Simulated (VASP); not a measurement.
Here is a VASP 6.6.1 calculation.

Contents of INCAR:

```
PREC = Accurate ; ENCUT = 640
EDIFF = 1E-6 ; ISMEAR = 0
SIGMA = 0.1 ; LREAL = F
LASPH = T ; NELM = 300
ALGO = Normal ; ISIF = 2
LWAVE = F ; LCHARG = T
LDIPOL = T ; IDIPOL = 3
DIPOL = 0.5 0.5 0.345 ; LVHAR = T
LVACPOTAV = T ; NBANDS = 26
GGA_COMPAT = F ; NELMDL = -8
AMIX = 0.1 ; BMIX = 1E-4
AMIX_MAG = 0.4 ; BMIX_MAG = 1E-4
KPAR = 4
```

KPOINTS

```
Automatic mesh
0
Gamma
  9 9 1
```

File POSCAR:

```
Hf3F
1.0
    3.0829071749      0.0000000000      0.0000000000
    0.0000000000      3.0829071749      0.0000000000
    0.0000000000      0.0000000000     21.0927836031
Hf F
3 1
Direct
    0.5000000000      0.5000000000      0.1896383178
    0.0000000000      0.0000000000      0.2867330108
    0.5000000000      0.5000000000      0.3836754672
    0.7500000000      0.7500000000      0.5197409602
```

Potentials or basis: VASP PAW LDA potentials, release 64 (Hf_pv, F).

Command:

```sh
$ cat potpaw_LDA.64/Hf_pv/POTCAR potpaw_LDA.64/F/POTCAR > POTCAR
$ mpirun -np 4 vasp_std > vasp.out
```

Problem. Predict the band gap on the k mesh.

Solution. Zero (an odd number of electrons rules out a gap without spin polarisation).

Problem. What does it give for the largest force?

Solution. 2.782 eV/Å.

Forces in eV/Å, atoms in the order of the input:
```
Hf   0.006  0.006  0.010
Hf  -0.021 -0.021 -0.324
Hf   0.215  0.215  2.765
F   -0.200 -0.200 -2.450
```

Caveat: spin-orbit coupling is left out, which moves the levels of the heavy elements.

Run time: the LDA single point behind this (4 atoms in its input) took 6.1 min (wall time) on 4 MPI ranks of Intel Xeon Platinum 8259CL (Skylake/Cascade Lake). The host was shared with other jobs.
